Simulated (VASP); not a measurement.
# GaAs (Pm-3m) in VASP: further runs

GaAs is run at these levels: PBE; tasks: single point, relaxation of cell and atoms.

Program: VASP 6.6.1. These are calculated values, not measurements. Logs are shortened: lines on timing, memory, paths and dates and some standing lists are left out, and cuts for length are marked.

## Step 1: The cell of the first run

The structure is cubic, space group Pm-3m (No. 221). Conventional cell: a = 3.184 Å, b = 3.184 Å, c = 3.184 Å, α = 90.00°, β = 90.00°, γ = 90.00°. Ga (site symmetry m-3m) has 8 As at 2.76 Å and 6 Ga at 3.18 Å within 3.6 Å. Within 3.6 Å of As (site symmetry m-3m) lie 8 Ga at 2.76 Å and 6 As at 3.18 Å.

## Step 2: Single point, PBE

INCAR

```
  PREC = Accurate
  ENCUT = 500
  EDIFF = 1E-6
  ISMEAR = -1
  SIGMA = 0.01
  LREAL = F
  LASPH = T
  NELM = 120
  ALGO = Normal
  ISIF = 2
  LWAVE = F
  LCHARG = F
  GGA = PE
  NBANDS = 16
  GGA_COMPAT = F
```

KPOINTS

```
Automatic mesh
0
Gamma
  7 7 7
```

POSCAR

```
GaAs
1.0
    3.1840505937      0.0000000000      0.0000000000
    0.0000000000      3.1840505937      0.0000000000
    0.0000000000      0.0000000000      3.1840505937
Ga As
1 1
Direct
    0.0000000000      0.0000000000      0.0000000000
    0.5000000000      0.5000000000      0.5000000000
```

Potentials or basis: VASP PAW PBE potentials, release 64 (Ga_d, As).

Started as:

```bash
$ cat potpaw_PBE.64/Ga_d/POTCAR potpaw_PBE.64/As/POTCAR > POTCAR
$ mpirun -np 1 vasp_std > vasp.out
```

OUTCAR:

```text
PREC = Accurate
   ENCUT = 500
   EDIFF = 1E-6
   ISMEAR = -1
   LREAL = F
   LASPH = T
   NELM = 120
   ISIF = 2
   GGA = PE

 ion  position               nearest neighbor table
   1  0.000  0.000  0.000-   2 2.76   2 2.76   2 2.76   2 2.76   2 2.76   2 2.76   2 2.76   2 2.76

   2  0.500  0.500  0.500-   1 2.76   1 2.76   1 2.76   1 2.76   1 2.76   1 2.76   1 2.76   1 2.76

  LATTYP: Found a simple cubic cell.
 ALAT       =     3.1840505937

  Lattice vectors:

 A1 = (   3.1840505937,   0.0000000000,   0.0000000000)
 A2 = (   0.0000000000,   3.1840505937,   0.0000000000)
 A3 = (   0.0000000000,   0.0000000000,   3.1840505937)

Analysis of symmetry for initial positions (statically):
=====================================================================
 Subroutine PRICEL returns:
 Original cell was already a primitive cell.

 Routine SETGRP: Setting up the symmetry group for a
 simple cubic supercell.

 Subroutine GETGRP returns: Found 48 space group operations
 (whereof 48 operations were pure point group operations)
 out of a pool of 48 trial point group operations.

The static configuration has the point symmetry O_h .

Analysis of symmetry for dynamics (positions and initial velocities):
=====================================================================
 Subroutine PRICEL returns:
 Original cell was already a primitive cell.

 Routine SETGRP: Setting up the symmetry group for a
 simple cubic supercell.

 Subroutine GETGRP returns: Found 48 space group operations
 (whereof 48 operations were pure point group operations)
 out of a pool of 48 trial point group operations.

The dynamic configuration has the point symmetry O_h .

 Subroutine INISYM returns: Found 48 space group operations
 (whereof 48 operations are pure point group operations),
 and found     1 'primitive' translations

----------------------------------------------------------------------------------------

                                     Primitive cell

  volume of cell :      32.2805

  direct lattice vectors                    reciprocal lattice vectors
     3.184050594  0.000000000  0.000000000     0.314065361  0.000000000  0.000000000
     0.000000000  3.184050594  0.000000000     0.000000000  0.314065361  0.000000000
     0.000000000  0.000000000  3.184050594     0.000000000  0.000000000  0.314065361

  length of vectors
     3.184050594  3.184050594  3.184050594     0.314065361  0.314065361  0.314065361

  position of ions in fractional coordinates (direct lattice)
     0.000000000  0.000000000  0.000000000
     0.500000000  0.500000000  0.500000000

  ion indices of the primitive-cell ions
   primitive index   ion index
                 1           1
                 2           2

----------------------------------------------------------------------------------------

 KPOINTS: Automatic mesh

Automatic generation of k-mesh.
 Grid dimensions read from file:
 generate k-points for:    7    7    7

 Generating k-lattice:

  Cartesian coordinates                     Fractional coordinates (reciprocal lattice)
     0.044866480  0.000000000  0.000000000     0.142857143  0.000000000  0.000000000
     0.000000000  0.044866480  0.000000000     0.000000000  0.142857143  0.000000000
     0.000000000  0.000000000  0.044866480     0.000000000  0.000000000  0.142857143

  Length of vectors
     0.044866480  0.044866480  0.044866480

  Shift w.r.t. Gamma in fractional coordinates (k-lattice)
     0.000000000  0.000000000  0.000000000

 Subroutine IBZKPT returns following result:
 ===========================================

 Found     20 irreducible k-points:

 Following reciprocal coordinates:
            Coordinates               Weight
  0.000000  0.000000  0.000000      1.000000
  0.142857  0.000000  0.000000      6.000000
  0.285714  0.000000  0.000000      6.000000
  0.428571  0.000000  0.000000      6.000000
  0.142857  0.142857  0.000000     12.000000
  0.285714  0.142857  0.000000     24.000000
[... 12 lines left out ...]
  0.428571  0.428571  0.285714     24.000000
  0.428571  0.428571  0.428571      8.000000
   k-points           NKPTS =     20   k-points in BZ     NKDIM =     20   number of bands    NBANDS=     16
   number of dos      NEDOS =    301   number of ions     NIONS =      2
   total plane-waves  NPLWV =  13824
   dimension x,y,z NGX =    24 NGY =   24 NGZ =   24
   dimension x,y,z NGXF=    48 NGYF=   48 NGZF=   48
   ions per type =               1   1
   NGX,Y,Z   is equivalent  to a cutoff of  12.53, 12.53, 12.53 a.u.
   NGXF,Y,Z  is equivalent  to a cutoff of  25.06, 25.06, 25.06 a.u.
 SYSTEM =  unknown system
   PREC   = accura    normal or accurate (medium, high low for compatibility)
   ISTART =      0    job   : 0-new  1-cont  2-samecut
   ICHARG =      2    charge: 1-file 2-atom 10-const
   ISPIN  =      1    spin polarized calculation?
   LNONCOLLINEAR =      F non collinear calculations
   LSORBIT =      F    spin-orbit coupling
   LASPH  =      T    aspherical Exc in radial PAW
   ENCUT  =  500.0 eV  36.75 Ry    6.06 a.u.   5.81  5.81  5.81*2*pi/ulx,y,z
   NELM   =    120;   NELMIN=  2; NELMDL= -5     # of ELM steps
   EDIFF  = 0.1E-05   stopping-criterion for ELM
   LREAL  =      F    real-space projection
   EDIFFG = 0.1E-04   stopping-criterion for IOM
   NSW    =      0    number of steps for IOM
   IBRION =     -1    ionic relax: 0-MD 1-quasi-New 2-CG
   NFREE  =      0    steps in history (QN), initial steepest desc. (CG)
   ISIF   =      2    stress and relaxation
   ISYM   =      2    0-nonsym 1-usesym 2-fastsym
   POTIM  = 0.5000    time-step for ionic-motion
   TEBEG  =    0.0;   TEEND  =   0.0 temperature during run
   PSTRESS=    0.0 pullay stress
   NELECT =      18.0000    total number of electrons
   NUPDOWN=      -1.0000    fix difference up-down
   EMIN   =  10.00;   EMAX   =-10.00  energy-range for DOS
   EFERMI =   0.00;   METHOD = LEGACY
   ISMEAR =    -1;   SIGMA  =   0.01  broadening in eV -4-tet -1-fermi 0-gaus
   EFERMI_NEDOS =   21; number of points for ismear=-14 and -15
   IALGO  =     38    algorithm
   IMIX   =      4    mixing-type and parameters
     AMIX     =   0.40;   BMIX     =  1.00
     AMIX_MAG =   1.60;   BMIX_MAG =  1.00
  volume/ion in A,a.u.               =      16.14       108.92
  Fermi-wavevector in a.u.,A,eV,Ry     =   1.347470  2.546349 24.703756  1.815675
  Thomas-Fermi vector in A             =   2.475218
   LORBIT       =      0    0 simple, 1 ext, 2 COOP (PROOUT), +10 PAW based schemes
   GGA     = PE    functional components
   LHFCALC =     F    Hartree Fock is set to
   AEXX    =    0.0000 exact exchange contribution
   IVDW    =     0    specifies the selected vdW correction
   LEPSILON=     F    determine dielectric tensor
   LRPA    =     F    only Hartree local field effects (RPA)
 non-spin polarized calculation
  energy-cutoff  :      500.00
  volume of cell :       32.28
 maximum number of plane-waves:       830
 NGX is ok and might be reduce to    24
   NGX = 11   NGY = 11   NGZ = 11

 number of electron      17.9999992 magnetization

 Free energy of the ion-electron system (eV)
  ---------------------------------------------------
  ext. energy  EPLUGINS =         0.00000000
  ---------------------------------------------------
  free energy    TOTEN  =        -6.98975888 eV

  energy without entropy =       -6.98825235  energy(sigma->0) =       -6.98900561

 E-fermi :   7.6654     XC(G=0): -11.6686

 val. band max:        7.4089041591   @ k =   0.1429   0.1429   0.0000
 cond. band min:       7.6775707509   @ k =   0.4286   0.2857   0.1429
 fundamental gap:      0.2686665918
 Fermi energy:         7.6654405245

 k-point     1 :       0.0000    0.0000    0.0000
  band No.  band energies     occupation
      1      -7.3137      2.00000
      2      -7.3137      2.00000
      3      -7.1913      2.00000
      4      -7.1574      2.00000
      5      -7.1574      2.00000
      6      -7.1574      2.00000
[... 8 lines left out ...]
     15      19.0774      0.00000
     16      23.6475      0.00000

 k-point     2 :       0.1429    0.0000    0.0000
  band No.  band energies     occupation
      1      -7.3107      2.00000
      2      -7.2924      2.00000
      3      -7.1707      2.00000
      4      -7.1707      2.00000
      5      -7.1564      2.00000
      6      -6.9105      2.00000
[... 8 lines left out ...]
     15      17.7948      0.00000
     16      22.4690      0.00000

 k-point     3 :       0.2857    0.0000    0.0000
  band No.  band energies     occupation
      1      -7.3039      2.00000
      2      -7.2464      2.00000
      3      -7.2002      2.00000
      4      -7.2002      2.00000
      5      -7.1542      2.00000
      6      -6.0996      2.00000
[... 8 lines left out ...]
     15      19.0702      0.00000
     16      19.4218      0.00000

 k-point     4 :       0.4286    0.0000    0.0000
  band No.  band energies     occupation
      1      -7.2985      2.00000
      2      -7.2235      2.00000
      3      -7.2235      2.00000
      4      -7.2094      2.00000
      5      -7.1524      2.00000
      6      -5.0094      2.00000
[... 8 lines left out ...]
     15      17.1460      0.00000
     16      24.1020      0.00000
[... 248 lines left out ...]
 k-point    18 :       0.4286    0.2857    0.2857
  band No.  band energies     occupation
      1      -7.3529      2.00000
      2      -7.2837      2.00000
      3      -7.2490      2.00000
      4      -7.1685      2.00000
      5      -7.1218      2.00000
      6      -2.8654      2.00000
[... 8 lines left out ...]
     15      22.2127      0.00000
     16      23.7239      0.00000

 k-point    19 :       0.4286    0.4286    0.2857
  band No.  band energies     occupation
      1      -7.3729      2.00000
      2      -7.2839      2.00000
      3      -7.2796      2.00000
      4      -7.1437      2.00000
      5      -7.0904      2.00000
      6      -2.0114      2.00000
[... 8 lines left out ...]
     15      25.1417      0.00000
     16      25.4755      0.00000

 k-point    20 :       0.4286    0.4286    0.4286
  band No.  band energies     occupation
      1      -7.3371      2.00000
      2      -7.3196      2.00000
      3      -7.3196      2.00000
      4      -7.0889      2.00000
      5      -7.0889      2.00000
      6      -1.3713      2.00000
[... 8 lines left out ...]
     15      27.6542      0.00000
     16      27.6542      0.00000

------------------------ aborting loop because EDIFF is reached ----------------------------------------

  FORCE on cell =-STRESS in cart. coord.  units (eV):
  Direction    XX          YY          ZZ          XY          YZ          ZX
  --------------------------------------------------------------------------------------
  -------------------------------------------------------------------------------------
  Total        3.1428188      3.1428188      3.1428188      0.0000000     -0.0000000      0.0000000
  in kB      155.9875864    155.9875864    155.9875864      0.0000000     -0.0000000      0.0000000
  external PRESSURE =     155.9875864 kB  Pullay stress =       0.0000000 kB

 VOLUME and BASIS-vectors are now :
 -----------------------------------------------------------------------------
  energy-cutoff  :      500.00
  volume of cell :       32.28
      direct lattice vectors                 reciprocal lattice vectors
     3.184050594  0.000000000  0.000000000     0.314065361  0.000000000  0.000000000
     0.000000000  3.184050594  0.000000000     0.000000000  0.314065361  0.000000000
     0.000000000  0.000000000  3.184050594     0.000000000  0.000000000  0.314065361

 POSITION                                       TOTAL-FORCE (eV/Angst)
 -----------------------------------------------------------------------------------
      0.00000      0.00000      0.00000         0.000000      0.000000      0.000000
      1.59203      1.59203      1.59203         0.000000      0.000000      0.000000
 -----------------------------------------------------------------------------------
    total drift:                                0.000000      0.000000      0.000000

  FREE ENERGIE OF THE ION-ELECTRON SYSTEM (eV)
  ---------------------------------------------------
  free  energy   TOTEN  =        -6.9897588753 eV

  energy  without entropy=       -6.9882523541  energy(sigma->0) =       -6.98900561
```

Run time: 4.3 s. Hardware: 1 thread of Intel Xeon Platinum 8488C (Sapphire Rapids), shared host; peak memory 0.13 GiB.

What came out:

```yaml
Free_energy: -6.9898 eV
Pressure: 15.6 GPa
Band_gap_on_the_k_mesh: zero (band 9 reaches 9.24 eV, above the bottom of band 10 at 5.73 eV)
```

## Step 3: Single point, PBE

This run uses another cell than the first one, of 19.18 Å³/atom, 1.188 times its volume.

INCAR

```
PREC = Accurate
ENCUT = 500
EDIFF = 1E-6
ISMEAR = -1
SIGMA = 0.01
LREAL = False
LASPH = True
NELM = 120
ALGO = Normal
ISIF = 2
LWAVE = False
LCHARG = False
GGA = PE
NBANDS = 16
GGA_COMPAT = False
```

KPOINTS is that of step 2.

POSCAR

```
GaAs
1.0
    3.3724130758      0.0000000000      0.0000000000
    0.0000000000      3.3724130758      0.0000000000
    0.0000000000      0.0000000000      3.3724130758
Ga As
1 1
Direct
    0.0000000000      0.0000000000      0.0000000000
    0.5000000000      0.5000000000      0.5000000000
```

Potentials or basis: VASP PAW PBE potentials, release 64 (Ga_d, As).

Started as:

```bash
$ cat potpaw_PBE.64/Ga_d/POTCAR potpaw_PBE.64/As/POTCAR > POTCAR
$ mpirun -np 1 vasp_std > vasp.out
```

Wall time 7.1 s (1 thread of Intel Xeon Platinum 8488C (Sapphire Rapids), shared host); peak memory 0.15 GiB.

It converged, with:

- Free energy: -7.2270 eV
- Pressure: 0.3 GPa
- Band gap on the k mesh: zero (band 9 reaches 7.05 eV, above the bottom of band 10 at 3.68 eV)

Levels at points of the mesh, in eV from the Fermi level:
| k point | band 7 | band 8 | band 9 | band 10 | band 11 | band 12 |
| --- | --- | --- | --- | --- | --- | --- |
| (0.00, 0.00, 0.00) | -2.32 | -0.66 | -0.66 | -0.66 | 4.77 | 4.77 |

## Step 4: Relaxation of cell and atoms, PBE

This run uses another cell than the first one, of 17.32 Å³/atom, 1.073 times its volume.

INCAR

```
SYSTEM = GaAs
PREC     = Accurate       ! precision mode
ENCUT    = 500            ! plane-wave cutoff, eV
EDIFF    = 1E-7           ! SCF threshold, eV
ISMEAR   = -1             ! smearing method
SIGMA    = 0.01           ! smearing width, eV
LREAL    = .FALSE.        ! projectors in reciprocal space
LASPH    = .TRUE.         ! aspherical terms in the spheres
NELM     = 120            ! most SCF steps
ALGO     = Normal         ! electronic algorithm
ISIF     = 3              ! what is computed and relaxed
LWAVE    = .FALSE.        ! write WAVECAR
LCHARG   = .FALSE.        ! write CHGCAR
GGA      = PE             ! functional
IBRION   = 2              ! ionic algorithm
NSW      = 80             ! ionic steps
EDIFFG   = -0.02          ! ionic threshold
GGA_COMPAT= .FALSE.      
NELMIN   = 4
```

KPOINTS

```
Automatic mesh
0
G
  7 7 7
  0 0 0
```

POSCAR

```
GaAs
1.0
    3.2600000000      0.0000000000      0.0000000000
    0.0000000000      3.2600000000      0.0000000000
    0.0000000000      0.0000000000      3.2600000000
Ga As
1 1
Direct
    0.0000000000      0.0000000000      0.0000000000
    0.5000000000      0.5000000000      0.5000000000
```

Started as:

```bash
$ cat potpaw_PBE.64/Ga_d/POTCAR potpaw_PBE.64/As/POTCAR > POTCAR
$ mpirun -np 1 vasp_std > vasp.out
```

Wall time 12 s (1 thread of Intel Xeon Platinum 8488C (Sapphire Rapids), shared host); peak memory 0.14 GiB.

It converged, with:

```
Free energy                            : -7.2262 eV
Relaxed volume                         : 19.18 Å³/atom
Relaxed cell                           : a = 3.372 Å, b = 3.372 Å, c = 3.372 Å, α = 90.00°, β = 90.00°, γ = 90.00°
Space group after relaxing (to 0.05 Å) : Pm-3m (No. 221)
Energy gained by relaxing              : 37.5 meV/atom
Ionic steps                            : 3
Pressure after relaxing                : 0.1 GPa
Band gap on the k mesh                 : zero (band 9 reaches 7.06 eV, above the bottom of band 10 at 3.68 eV)
```

The path:
```tsv
step	energy change (eV)	largest force (eV/Å)	pressure (GPa)	volume (Å³)
1	0.0000	0.0000	7.06	34.65
2	-0.0747	0.0000	-0.36	38.61
3	-0.0749	0.0000	0.09	38.35
```

Final structure:
```
CELL_PARAMETERS angstrom
3.37233 0.00000 0.00000
0.00000 3.37233 0.00000
0.00000 0.00000 3.37233
ATOMIC_POSITIONS crystal
Ga 0.00000 0.00000 0.00000
As 0.50000 0.50000 0.50000
```

Levels at points of the mesh, in eV from the Fermi level:
```
           k point  band 7  band 8  band 9  band 10  band 11  band 12
(0.00, 0.00, 0.00)   -2.32   -0.66   -0.66    -0.66     4.77     4.77
```

## Step 5: Overview

| task | cell | gap on the mesh (eV) | pressure (GPa) |
| --- | --- | --- | --- |
| single point | a = 3.184 Å, 2 atoms | none | 15.6 |
| single point | a = 3.372 Å, 2 atoms | none | 0.3 |
| relaxation of cell and atoms | relaxed from a = 3.260 Å, 2 atoms | none | 0.1 |

Alike in all rows: level PBE; potentials or basis VASP PAW PBE potentials, release 64 (Ga_d, As); no spin polarisation; k mesh 7 × 7 × 7; cutoff (eV) 500; smearing fermi-dirac 0.01 eV.

Absolute energies hang on the potentials; compare differences alone.
